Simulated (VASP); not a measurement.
Input of a VASP 6.6.1 run:

Contents of INCAR:

```
SYSTEM = ZnSe
  ALGO = Normal
  DIPOL = 0.5 0.5 0.500
  EDIFF = 1E-6
  ENCUT = 400
  GGA = PE
  GGA_COMPAT = .False.
  IDIPOL = 3
  ISIF = 2
  ISMEAR = 0
  IVDW = 12
  LASPH = .True.
  LCHARG = .False.
  LDIPOL = .True.
  LREAL = .False.
  LWAVE = .False.
  NBANDS = 16
  NELM = 120
  NELMDL = -8
  PREC = Accurate
  SIGMA = 0.02
```

The input KPOINTS:

```
k-points
0
Gamma
  9 9 1
  0 0 0
```

Contents of POSCAR:

```
ZnSe
1.0
    4.1370000000      0.0000000000      0.0000000000
   -2.0685000000      3.5827470954      0.0000000000
    0.0000000000      0.0000000000     28.0000000000
Zn Se
1 1
Direct
    0.3333333333      0.6666666667      0.5101964286
    0.6666666667      0.3333333333      0.4898035714
```

Potentials or basis: VASP PAW PBE potentials, release 64 (Zn, Se).

Command:

```sh
$ cat potpaw_PBE.64/Zn/POTCAR potpaw_PBE.64/Se/POTCAR > POTCAR
$ mpirun -np 1 vasp_std > vasp.out
```

(1) Estimate the dispersion energy per atom.

(2) What does it give for the band gap on the k mesh?

Results:

(1) -0.129 eV.

(2) 1.76 eV.

Run time: the PBE+D3(BJ) single point behind this (2 atoms in its input) needed 1.7 min (wall time) on one MPI rank of Intel Xeon 8481C. The host was shared, so the time is rough.
